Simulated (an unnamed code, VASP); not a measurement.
## TiAl5N6 in VASP and in the unnamed code

INCAR

```
ALGO = Normal
EDIFF = 1E-6
ENCUT = 520
GGA = PE
ISIF = 2
ISMEAR = 0
ISPIN = 2
LASPH = T
LCHARG = T
LELF = T
LMAXMIX = 4
LORBIT = 11
LREAL = F
LVHAR = T
LWAVE = F
MAGMOM = 1 0 0 0 0 0 0 0 0 0 0 0
NBANDS = 44
NELM = 150
PREC = Accurate
SIGMA = 0.1
```

The input KPOINTS:

```
k-points
0
Gamma
  6 4 2
```

File POSCAR:

```
TiAl5N6
1.0
    3.3115375700      0.0000000000      0.0000000000
    0.0000000000      4.6832213400      0.0000000000
    0.0000000000      0.0000000000      9.9346127100
Ti Al N
1 5 6
Direct
    0.0000000000      0.0000000000      0.0000000000
    0.5000000000      0.5000000000      0.1666666700
    0.0000000000      0.0000000000      0.3333333300
    0.5000000000      0.5000000000      0.5000000000
    0.0000000000      0.0000000000      0.6666666700
    0.5000000000      0.5000000000      0.8333333300
    0.0000000000      0.5000000000      0.3333333300
    0.5000000000      0.0000000000      0.5000000000
    0.0000000000      0.5000000000      0.6666666700
    0.5000000000      0.0000000000      0.8333333300
    0.0000000000      0.5000000000      0.0000000000
    0.5000000000      0.0000000000      0.1666666700
```

Input for the unnamed code:

```yaml
crystal:
  lattice:
    - [3.31153757, 0.0, 0.0]
    - [0.0, 4.68322134, 0.0]
    - [0.0, 0.0, 9.93461271]
  atoms:
    - { symbol: Ti, position: [0.0, 0.0, 0.0], spin: 1.0 }
    - { symbol: Al, position: [0.5, 0.5, 0.16666667] }
    - { symbol: Al, position: [0.0, 0.0, 0.33333333] }
    - { symbol: Al, position: [0.5, 0.5, 0.5] }
    - { symbol: Al, position: [0.0, 0.0, 0.66666667] }
    - { symbol: Al, position: [0.5, 0.5, 0.83333333] }
    - { symbol: "N", position: [0.0, 0.5, 0.33333333] }
    - { symbol: "N", position: [0.5, 0.0, 0.5] }
    - { symbol: "N", position: [0.0, 0.5, 0.66666667] }
    - { symbol: "N", position: [0.5, 0.0, 0.83333333] }
    - { symbol: "N", position: [0.0, 0.5, 0.0] }
    - { symbol: "N", position: [0.5, 0.0, 0.16666667] }
basis:
  ecutwfc: 420
kpoints:
  mp_grid: { grid: [6, 4, 2] }
hamiltonian:
  xc: pbe
scf:
  occupations: { method: gaussian, width: 0.1 }
  lower_state_search: "off"
output:
  forces: true
  stress: true
  eigenvalues: true
  populations: true
magnetization:
  spin_polarized: true
```

Alike in both runs: task single point; functional PBE; k mesh 6 × 4 × 2; occupations gaussian, width 0.1 eV; collinear spin.

|  | VASP | unnamed code |
| --- | --- | --- |
| version | VASP 6.6.1 | unnamed code |
| potentials or method | VASP PAW PBE potentials, release 64 (Ti_sv, Al, N) | scalar-relativistic, plane waves, PAW |
| plane-wave cutoff (eV) | 520 | 420 |
| valence electrons in the cell | 57 | 57 |

|  | VASP | unnamed code | unnamed code less VASP |
| --- | --- | --- | --- |
| gap on the k mesh at the Fermi level (eV) | none | none | - |
| rms of the force components (eV/Å) | 0.120 | 0.118 | -0.0019 |
| net moment per atom (μB) | 0.07 | 0.07 | 0.000 |
| size of the moment on the site where the two differ most (μB) | 0.74 | 0.66 | -0.081 |

Site moments also hang on the region over which each program counts them. Atom by atom the forces differ by 0.002 eV/Å (rms over components). A gap of «none» marks a metal or a gap that the smearing closes. The functional is the same, so the differences come from potentials, cutoffs and numerics.

Time and hardware:

- unnamed code: 50 s of wall time on 1 thread of an Arm Neoverse V2, started by `dft run input.yaml --threads 1 --pin off --max-ram 2560MiB --backend cpu --events-out ev --progress --plain --runs-dir out`.

Each run was timed once on a host shared with other jobs, which can slow it. A time includes anything else that the run computed. The unnamed code was a development build.
